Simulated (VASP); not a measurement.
# Y2Si2F (P4/mmm) in VASP: a series of runs

Y2Si2F is run at these levels: PBE; tasks: relaxation of cell and atoms, single point.

Everything below comes from runs of VASP 6.6.1. Logs are shortened: lines on timing, memory, paths and dates and some standing lists are left out, and cuts for length are marked.

## Step 1: The cell of the first run

It takes space group P4/mmm (No. 123, tetragonal). Conventional cell: a = 4.166 Å, b = 4.166 Å, c = 5.651 Å, α = 90.00°, β = 90.00°, γ = 90.00°. Within 3.4 Å of Y (site symmetry 4mm) lie 4 Si at 2.55 Å and 2 Y at 2.71 to 2.94 Å and 4 F at 3.24 Å. Si (site symmetry mmm) has 4 Y at 2.55 Å and 4 Si at 2.95 Å and 4 F at 3.51 Å within 3.6 Å. Within 4.3 Å of F (site symmetry 4/mmm) lie 8 Y at 3.24 Å and 8 Si at 3.51 Å and 4 F at 4.17 Å.

The cell was generated, and may not be a known phase.

## Step 2: Relaxation of cell and atoms, PBE

The input, INCAR:

```
SYSTEM = Y2Si2F
PREC = Accurate ; ENCUT = 600
EDIFF = 1E-7 ; ISMEAR = 0
SIGMA = 0.1 ; LREAL = .FALSE.
LASPH = .TRUE. ; NELM = 80
ALGO = Normal ; ISIF = 3
LWAVE = .FALSE. ; LCHARG = .FALSE.
GGA = PE ; IBRION = 2
NSW = 90 ; EDIFFG = -0.04
```

The input, KPOINTS:

```
regular mesh
0
G
  4 4 4
  0 0 0
```

The input, POSCAR:

```
Y2Si2F
1.0
    4.1656215300      0.0000000000      0.0000000000
    0.0000000000      4.1656215300      0.0000000000
    0.0000000000      0.0000000000      5.6505429600
Y Si F
2 2 1
Direct
    0.5000000000      0.5000000000      0.2399999900
    0.5000000000      0.5000000000      0.7600000100
    0.0000000000      0.5000000000      0.5000000000
    0.5000000000      0.0000000000      0.5000000000
    0.0000000000      0.0000000000      0.0000000000
```

Potentials or basis: VASP PAW PBE potentials, release 64 (Y_sv, Si, F).

The run is started by

```bash
> cat potpaw_PBE.64/Y_sv/POTCAR potpaw_PBE.64/Si/POTCAR potpaw_PBE.64/F/POTCAR > POTCAR
> mpirun -np 1 vasp_std > vasp.out
```

OUTCAR:

```text
SYSTEM = Y2Si2F
   PREC = Accurate
   ENCUT = 600
   EDIFF = 1E-7
   ISMEAR = 0
   LREAL = .FALSE.
   LASPH = .TRUE.
   NELM = 80
   ISIF = 3
   GGA = PE
   IBRION = 2
   NSW = 90
   EDIFFG = -0.04

 ion  position               nearest neighbor table
   1  0.500  0.500  0.240-   3 2.55   4 2.55   4 2.55   3 2.55   2 2.71   2 2.94
   2  0.500  0.500  0.760-   3 2.55   4 2.55   4 2.55   3 2.55   1 2.71   1 2.94
   3  0.000  0.500  0.500-   1 2.55   2 2.55   1 2.55   2 2.55   4 2.95   4 2.95   4 2.95   4 2.95

   4  0.500  0.000  0.500-   1 2.55   2 2.55   1 2.55   2 2.55   3 2.95   3 2.95   3 2.95   3 2.95

   5  0.000  0.000  0.000-

  LATTYP: Found a simple tetragonal cell.
 ALAT       =     4.1656215300
 C/A-ratio  =     1.3564705577

  Lattice vectors:

 A1 = (   4.1656215300,   0.0000000000,   0.0000000000)
 A2 = (   0.0000000000,   4.1656215300,   0.0000000000)
 A3 = (   0.0000000000,   0.0000000000,   5.6505429600)

Analysis of symmetry for initial positions (statically):
=====================================================================
 Subroutine PRICEL returns:
 Original cell was already a primitive cell.

 Routine SETGRP: Setting up the symmetry group for a
 simple tetragonal supercell.

 Subroutine GETGRP returns: Found 16 space group operations
 (whereof 16 operations were pure point group operations)
 out of a pool of 16 trial point group operations.

The static configuration has the point symmetry D_4h.

Analysis of symmetry for dynamics (positions and initial velocities):
=====================================================================
 Subroutine PRICEL returns:
 Original cell was already a primitive cell.

 Routine SETGRP: Setting up the symmetry group for a
 simple tetragonal supercell.

 Subroutine GETGRP returns: Found 16 space group operations
 (whereof 16 operations were pure point group operations)
 out of a pool of 16 trial point group operations.

The dynamic configuration has the point symmetry D_4h.

 Subroutine INISYM returns: Found 16 space group operations
 (whereof 16 operations are pure point group operations),
 and found     1 'primitive' translations

----------------------------------------------------------------------------------------

                                     Primitive cell

  volume of cell :      98.0505

  direct lattice vectors                    reciprocal lattice vectors
     4.165621530  0.000000000  0.000000000     0.240060215  0.000000000  0.000000000
     0.000000000  4.165621530  0.000000000     0.000000000  0.240060215  0.000000000
     0.000000000  0.000000000  5.650542960     0.000000000  0.000000000  0.176974143

  length of vectors
     4.165621530  4.165621530  5.650542960     0.240060215  0.240060215  0.176974143

  position of ions in fractional coordinates (direct lattice)
     0.500000000  0.500000000  0.239999990
     0.500000000  0.500000000  0.760000010
     0.000000000  0.500000000  0.500000000
     0.500000000  0.000000000  0.500000000
     0.000000000  0.000000000  0.000000000

  ion indices of the primitive-cell ions
   primitive index   ion index
                 1           1
                 2           2
                 3           3
                 4           4
                 5           5

----------------------------------------------------------------------------------------

 KPOINTS: regular mesh

Automatic generation of k-mesh.
 Grid dimensions read from file:
 generate k-points for:    4    4    4

 Generating k-lattice:

  Cartesian coordinates                     Fractional coordinates (reciprocal lattice)
     0.060015054  0.000000000  0.000000000     0.250000000  0.000000000  0.000000000
     0.000000000  0.060015054  0.000000000     0.000000000  0.250000000  0.000000000
     0.000000000  0.000000000  0.044243536     0.000000000  0.000000000  0.250000000

  Length of vectors
     0.060015054  0.060015054  0.044243536

  Shift w.r.t. Gamma in fractional coordinates (k-lattice)
     0.000000000  0.000000000  0.000000000

 Subroutine IBZKPT returns following result:
 ===========================================

 Found     18 irreducible k-points:

 Following reciprocal coordinates:
            Coordinates               Weight
  0.000000  0.000000  0.000000      1.000000
  0.250000  0.000000  0.000000      4.000000
  0.500000  0.000000  0.000000      2.000000
  0.250000  0.250000  0.000000      4.000000
  0.500000  0.250000  0.000000      4.000000
  0.500000  0.500000  0.000000      1.000000
[... 10 lines left out ...]
  0.500000  0.250000  0.500000      4.000000
  0.500000  0.500000  0.500000      1.000000
   k-points           NKPTS =     18   k-points in BZ     NKDIM =     18   number of bands    NBANDS=     22
   number of dos      NEDOS =    301   number of ions     NIONS =      5
   total plane-waves  NPLWV =  62208
   dimension x,y,z NGX =    36 NGY =   36 NGZ =   48
   dimension x,y,z NGXF=    72 NGYF=   72 NGZF=   96
   ions per type =               2   2   1
   NGX,Y,Z   is equivalent  to a cutoff of  14.37, 14.37, 14.12 a.u.
   NGXF,Y,Z  is equivalent  to a cutoff of  28.73, 28.73, 28.24 a.u.
 SYSTEM =  Y2Si2F
   PREC   = accura    normal or accurate (medium, high low for compatibility)
   ISTART =      0    job   : 0-new  1-cont  2-samecut
   ICHARG =      2    charge: 1-file 2-atom 10-const
   ISPIN  =      1    spin polarized calculation?
   LNONCOLLINEAR =      F non collinear calculations
   LSORBIT =      F    spin-orbit coupling
   LASPH  =      T    aspherical Exc in radial PAW
   ENCUT  =  600.0 eV  44.10 Ry    6.64 a.u.   8.32  8.32 11.29*2*pi/ulx,y,z
   NELM   =     80;   NELMIN=  2; NELMDL= -5     # of ELM steps
   EDIFF  = 0.1E-06   stopping-criterion for ELM
   LREAL  =      F    real-space projection
   EDIFFG = -.4E-01   stopping-criterion for IOM
   NSW    =     90    number of steps for IOM
   IBRION =      2    ionic relax: 0-MD 1-quasi-New 2-CG
   NFREE  =      1    steps in history (QN), initial steepest desc. (CG)
   ISIF   =      3    stress and relaxation
   ISYM   =      2    0-nonsym 1-usesym 2-fastsym
   POTIM  = 0.5000    time-step for ionic-motion
   TEBEG  =    0.0;   TEEND  =   0.0 temperature during run
   PSTRESS=    0.0 pullay stress
   NELECT =      37.0000    total number of electrons
   NUPDOWN=      -1.0000    fix difference up-down
   EMIN   =  10.00;   EMAX   =-10.00  energy-range for DOS
   EFERMI =   0.00;   METHOD = LEGACY
   ISMEAR =     0;   SIGMA  =   0.10  broadening in eV -4-tet -1-fermi 0-gaus
   EFERMI_NEDOS =   21; number of points for ismear=-14 and -15
   IALGO  =     38    algorithm
   IMIX   =      4    mixing-type and parameters
     AMIX     =   0.40;   BMIX     =  1.00
     AMIX_MAG =   1.60;   BMIX_MAG =  1.00
  volume/ion in A,a.u.               =      19.61       132.34
  Fermi-wavevector in a.u.,A,eV,Ry     =   1.183020  2.235584 19.041852  1.399537
  Thomas-Fermi vector in A             =   2.319263
   LORBIT       =      0    0 simple, 1 ext, 2 COOP (PROOUT), +10 PAW based schemes
   GGA     = PE    functional components
   LHFCALC =     F    Hartree Fock is set to
   AEXX    =    0.0000 exact exchange contribution
   IVDW    =     0    specifies the selected vdW correction
   LEPSILON=     F    determine dielectric tensor
   LRPA    =     F    only Hartree local field effects (RPA)
 conjugate gradient relaxation of ions
 non-spin polarized calculation
 Gauss-broadening in eV      SIGMA  =   0.10
  energy-cutoff  :      600.00
  volume of cell :       98.05
 maximum number of plane-waves:      3312
 NGX is ok and might be reduce to    36

--------------------------------------- Ionic step        1  -------------------------------------------

 number of electron      37.0000011 magnetization

 Free energy of the ion-electron system (eV)
  ---------------------------------------------------
  ext. energy  EPLUGINS =         0.00000000
  ---------------------------------------------------
  free energy    TOTEN  =       -25.34206344 eV

  energy without entropy =      -25.32629336  energy(sigma->0) =      -25.33417840

------------------------ aborting loop because EDIFF is reached ----------------------------------------

  FORCE on cell =-STRESS in cart. coord.  units (eV):
  Direction    XX          YY          ZZ          XY          YZ          ZX
  --------------------------------------------------------------------------------------
  -------------------------------------------------------------------------------------
  Total        5.4698612      5.4698612     24.3590916      0.0000000     -0.0000000      0.0000000
  in kB       89.3793284     89.3793284    398.0355579      0.0000000     -0.0000000      0.0000000
  external PRESSURE =     192.2647382 kB  Pullay stress =       0.0000000 kB
[... 98 lines left out ...]
  FREE ENERGIE OF THE ION-ELECTRON SYSTEM (eV)
  ---------------------------------------------------
  free  energy   TOTEN  =       -27.7095510473 eV

  energy  without entropy=      -27.6869138947  energy(sigma->0) =      -27.69823247

 E-fermi :   4.1480     XC(G=0):  -9.2716

 val. band max:        4.0791775765   @ k =   0.2500   0.2500   0.5000
 cond. band min:       4.2209713150   @ k =   0.5000   0.0000   0.5000
 fundamental gap:      0.1417937385
 Fermi energy:         4.1480029654

 k-point     1 :       0.0000    0.0000    0.0000
  band No.  band energies     occupation
      1     -39.2224      2.00000
      2     -39.2101      2.00000
      3     -19.4770      2.00000
      4     -19.1783      2.00000
      5     -19.1316      2.00000
      6     -19.1316      2.00000
[... 424 lines left out ...]
      6     -19.2520      2.00000
[... 14 lines left out ...]
     21       6.4878      0.00000
     22       6.4878      0.00000

[... ionic steps 4 to 9 ...]

--------------------------------------- Ionic step       10  -------------------------------------------

 number of electron      36.9999990 magnetization

------------------------ aborting loop because EDIFF is reached ----------------------------------------

  FORCE on cell =-STRESS in cart. coord.  units (eV):
  Direction    XX          YY          ZZ          XY          YZ          ZX
  --------------------------------------------------------------------------------------
  -------------------------------------------------------------------------------------
  Total        0.2262306      0.2262306     -0.7359977      0.0000000     -0.0000000      0.0000000
  in kB        3.5075001      3.5075001    -11.4109754      0.0000000     -0.0000000      0.0000000
  external PRESSURE =      -1.4653250 kB  Pullay stress =       0.0000000 kB
[... 63 lines left out ...]
  energy  without entropy=      -30.0911416188  energy(sigma->0) =      -30.09457860

--------------------------------------- Ionic step       12  -------------------------------------------

 number of electron      36.9999998 magnetization

 Free energy of the ion-electron system (eV)
  ---------------------------------------------------
  ext. energy  EPLUGINS =         0.00000000
  ---------------------------------------------------
  free energy    TOTEN  =       -30.09826544 eV

  energy without entropy =      -30.09166350  energy(sigma->0) =      -30.09496447

 E-fermi :   5.2188     XC(G=0):  -9.8458

 val. band max:        5.1637307328   @ k =   0.2500   0.2500   0.5000
 cond. band min:       5.2913650545   @ k =   0.5000   0.0000   0.5000
 fundamental gap:      0.1276343217
 Fermi energy:         5.2188236691

 k-point     1 :       0.0000    0.0000    0.0000
  band No.  band energies     occupation
      1     -37.8498      2.00000
      2     -37.8267      2.00000
      3     -19.0176      2.00000
      4     -18.0834      2.00000
      5     -17.8482      2.00000
      6     -17.7472      2.00000
[... 471 lines left out ...]
  FREE ENERGIE OF THE ION-ELECTRON SYSTEM (eV)
  ---------------------------------------------------
  free  energy   TOTEN  =       -30.0982654413 eV

  energy  without entropy=      -30.0916634974  energy(sigma->0) =      -30.09496447

 reached required accuracy - stopping structural energy minimisation
```

Wall time 8.1 min (1 thread of AMD EPYC 7R13 (Zen 3), shared host); peak memory 0.25 GiB.

Results:

```
Free energy                           : -30.0983 eV
Relaxed volume                        : 20.50 Å³/atom
Relaxed cell                          : a = 3.664 Å, b = 3.664 Å, c = 7.632 Å, α = 90.00°, β = 90.00°, γ = 90.00°
Space group after relaxing (to 0.1 Å) : P4/mmm (No. 123)
Energy gained by relaxing             : 951.2 meV/atom
Ionic steps                           : 12
Pressure after relaxing               : 0.2 GPa
Largest force after relaxing          : 0.035 eV/Å
Band gap on the k mesh                : zero (an odd number of electrons rules out a gap without spin polarisation)
```

Forces in eV/Å, atoms in the order of the input:
```
Y    0.000  0.000 -0.035
Y    0.000  0.000  0.035
Si   0.000  0.000  0.000
Si   0.000  0.000  0.000
F    0.000  0.000  0.000
```

The path:
```tsv
step	energy change (eV)	largest force (eV/Å)	pressure (GPa)	volume (Å³)
1	0.0000	3.0907	19.23	98.05
2	-2.1362	2.3652	-7.97	134.21
3	-2.3675	1.5999	-4.83	123.92
4	-3.9685	0.6847	-5.95	120.95
5	-4.3907	0.5892	-6.97	118.20
6	-4.4182	0.5892	-7.08	117.60
7	-4.6313	1.2114	4.85	99.36
8	-4.7272	0.4743	-0.25	105.33
9	-4.7471	0.2600	-0.20	104.11
10	-4.7507	0.1212	-0.15	103.34
11	-4.7560	0.0545	0.16	102.66
12	-4.7562	0.0352	0.25	102.48
```

Final structure:
```xyz
5
Lattice="3.6644 0.0000 0.0000 0.0000 3.6644 0.0000 0.0000 0.0000 7.6320" Properties=species:S:1:pos:R:3 pbc="T T T"
Y     1.8322    1.8322    1.7088
Y     1.8322    1.8322    5.9231
Si    0.0000    1.8322    3.8160
Si    1.8322    0.0000    3.8160
F     0.0000    0.0000    0.0000
```

Levels at points of the mesh, in eV from the Fermi level:
```csv
k point,band 17,band 18,band 19,band 20,band 21,band 22
"(0.00, 0.00, 0.00)",-2.49,-1.75,-1.06,-0.75,1.63,1.97
"(0.50, 0.00, 0.00)",-1.00,-0.91,0.12,0.40,1.25,2.60
"(0.50, 0.50, 0.00)",-1.48,-1.48,-0.15,1.13,1.61,2.25
"(0.00, 0.00, 0.50)",-2.46,-1.28,-0.89,-0.16,0.88,1.81
"(0.50, 0.00, 0.50)",-0.93,-0.77,0.07,0.50,0.74,1.93
"(0.50, 0.50, 0.50)",-1.58,-1.58,-0.77,0.13,2.76,2.76
```

Caveat: the k points lie up to 0.43 Å⁻¹ apart in the final cell, too coarse for converged energies and pressures of a metal; a cell axis changed by over 15 % at a fixed basis, so the end point is rough; an odd number of electrons without spin polarisation forces a metal; a magnetic or distorted state may lie lower.

## Step 3: Single point, PBE

This run uses another cell than the first one, of 20.93 Å³/atom.

The input, INCAR:

```
PREC = Accurate
ENCUT = 520
EDIFF = 1E-6
ISMEAR = 0
SIGMA = 0.1
LREAL = False
LASPH = True
NELM = 60
ALGO = Normal
ISIF = 2
LWAVE = False
LCHARG = True
GGA = PE
LELF = True
LVHAR = True
NBANDS = 26
```

The input, KPOINTS:

```
Automatic mesh
0
Gamma
  10 10 6
```

The input, POSCAR:

```
Y2Si2F
1.0
    3.6517231276      0.0000000000      0.0000000000
    0.0000000000      3.6517231276      0.0000000000
    0.0000000000      0.0000000000      7.8485056396
Y Si F
2 2 1
Direct
    0.5000000000      0.5000000000      0.2278759596
    0.5000000000      0.5000000000      0.7721240404
    0.0000000000      0.5000000000      0.5000000000
    0.5000000000      0.0000000000      0.5000000000
    0.0000000000      0.0000000000      0.0000000000
```

Potentials or basis: VASP PAW PBE potentials, release 64 (Y_sv, Si, F).

The run is started by

```bash
> cat potpaw_PBE.64/Y_sv/POTCAR potpaw_PBE.64/Si/POTCAR potpaw_PBE.64/F/POTCAR > POTCAR
> mpirun -np 1 vasp_std > vasp.out
```

OUTCAR:

```text
PREC = Accurate
   ENCUT = 520
   EDIFF = 1E-6
   ISMEAR = 0
   LREAL = False
   LASPH = True
   NELM = 60
   ISIF = 2
   GGA = PE

 ion  position               nearest neighbor table
   1  0.500  0.500  0.228-   3 2.81   4 2.81   4 2.81   3 2.81   2 3.58   2 4.27
   2  0.500  0.500  0.772-   3 2.81   4 2.81   4 2.81   3 2.81   1 3.58   1 4.27
   3  0.000  0.500  0.500-   4 2.58   4 2.58   4 2.58   4 2.58   1 2.81   2 2.81   1 2.81   2 2.81

   4  0.500  0.000  0.500-   3 2.58   3 2.58   3 2.58   3 2.58   2 2.81   2 2.81   1 2.81   1 2.81

[... 903 lines left out ...]
  -------------------------------------------------------------------------------------
  Total       -0.0810219     -0.0810219     -0.0724976      0.0000000      0.0000000      0.0000000
  in kB       -1.2403100     -1.2403100     -1.1098173      0.0000000      0.0000000      0.0000000
  external PRESSURE =      -1.1968125 kB  Pullay stress =       0.0000000 kB

 VOLUME and BASIS-vectors are now :
 -----------------------------------------------------------------------------
  energy-cutoff  :      520.00
  volume of cell :      104.66
      direct lattice vectors                 reciprocal lattice vectors
     3.651723128  0.000000000  0.000000000     0.273843324  0.000000000  0.000000000
     0.000000000  3.651723128  0.000000000     0.000000000  0.273843324  0.000000000
     0.000000000  0.000000000  7.848505640     0.000000000  0.000000000  0.127412790

 POSITION                                       TOTAL-FORCE (eV/Angst)
 -----------------------------------------------------------------------------------
      1.82586      1.82586      1.78849         0.000000     -0.000000      0.001128
      1.82586      1.82586      6.06002        -0.000000     -0.000000     -0.001128
      0.00000      1.82586      3.92425         0.000000      0.000000     -0.000000
      1.82586      0.00000      3.92425         0.000000      0.000000     -0.000000
      0.00000      0.00000      0.00000         0.000000      0.000000     -0.000000
 -----------------------------------------------------------------------------------
    total drift:                                0.000000      0.000000     -0.000000

  FREE ENERGIE OF THE ION-ELECTRON SYSTEM (eV)
  ---------------------------------------------------
  free  energy   TOTEN  =       -30.1372011922 eV

  energy  without entropy=      -30.1250821171  energy(sigma->0) =      -30.13114165
```

Wall time 2.7 min (1 thread of AMD EPYC 7R13 (Zen 3), shared host); peak memory 0.34 GiB.

What came out:

| Item | Value |
| --- | --- |
| Free energy | -30.1372 eV |
| Pressure | -0.1 GPa |
| Band gap on the k mesh | zero (an odd number of electrons rules out a gap without spin polarisation) |

Caveat: an odd number of electrons without spin polarisation forces a metal; a magnetic or distorted state may lie lower.

(Continued in part 2 of 2.)

The gap in the log of VASP goes by the Fermi energy; the results here count the filled bands.